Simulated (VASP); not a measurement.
Al, 2 atoms in the cell. The structure is hexagonal, space group P6_3/mmc (No. 194). Conventional cell: a = 2.812 Å, b = 2.812 Å, c = 4.867 Å, α = 90.00°, β = 90.00°, γ = 120.00°. Within 3.7 Å of Al (site symmetry -6m2) lie 12 Al at 2.81 to 2.93 Å. This isn't the form of Al at room conditions, which is fcc.

| Property | Result |
| --- | --- |
| Program | VASP 6.6.1 |
| Task | relaxation of cell and atoms |
| Functional | PBEsol |
| Potentials or basis | VASP PAW PBE potentials, release 64 (Al) |
| Cutoff | 500 eV |
| k mesh | 18 × 18 × 9 |
| Occupations | methfessel-paxton, width 0.1 eV |
| Spin | no spin polarisation |
| Dipole correction | no |
| Further INCAR settings | ALGO = Normal; EDIFF = 1e-07; IBRION = 2; EDIFFG = -0.01; NSW = 80; ISIF = 3 |

Potentials or basis: VASP PAW PBE potentials, release 64 (Al).

Launch:

```sh
$ cat potpaw_PBE.64/Al/POTCAR > POTCAR
$ mpirun -np 1 vasp_std > vasp.out
```

Hardware: 1 thread of Intel(R) Xeon(R) Processor (Emerald Rapids) (shared host).

Task: How long does it take, and how much memory?

Result: It took 2.6 min on 1 thread of Intel(R) Xeon(R) Processor (Emerald Rapids) (shared host), peak memory 0.17 GiB. Counts: scf iterations 73, k points 185, ion steps 13.
